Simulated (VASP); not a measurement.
Input of a VASP 6.6.1 run:

INCAR

```
PREC     = Accurate       # precision mode
ENCUT    = 520            # plane-wave cutoff, eV
EDIFF    = 1E-6           # SCF threshold, eV
ISMEAR   = 0              # smearing method
SIGMA    = 0.1            # smearing width, eV
LREAL    = False          # projectors in reciprocal space
LASPH    = True           # aspherical terms in the spheres
NELM     = 60             # most SCF steps
ALGO     = Normal         # electronic algorithm
ISIF     = 2              # what is computed and relaxed
LWAVE    = False          # write WAVECAR
LCHARG   = False          # write CHGCAR
GGA      = PE             # functional
NBANDS   = 28             # bands
```

Contents of KPOINTS:

```
regular mesh
0
Gamma
  14 14 14
```

The input POSCAR:

```
Cr3N
1.0
   -2.2013562018      2.2013562018      2.2013562018
    2.2013562018     -2.2013562018      2.2013562018
    2.2013562018      2.2013562018     -2.2013562018
Cr N
3 1
Direct
    0.0000000000      0.5000000000      0.5000000000
    0.5000000000      0.0000000000      0.5000000000
    0.5000000000      0.5000000000      0.0000000000
    0.0000000000      0.0000000000      0.0000000000
```

Potentials or basis: VASP PAW PBE potentials, release 64 (Cr_pv, N).

Command:

```sh
$ cat potpaw_PBE.64/Cr_pv/POTCAR potpaw_PBE.64/N/POTCAR > POTCAR
$ mpirun -np 1 vasp_std > vasp.out
```

What does it give for the pressure?

0.2 GPa.

What does it give for the band gap on the k mesh?

Zero (an odd number of electrons rules out a gap without spin polarisation).

Caveat: the run has no spin polarisation. With open d or f shells a metallic result of PBE can be an artefact of self-interaction; +U or a hybrid may open a gap.

Cost: the PBE single point behind this (4 atoms in its input) took 47 s (wall time) on one MPI rank of Intel Xeon 6975P-C (Granite Rapids). The host was shared with other jobs.
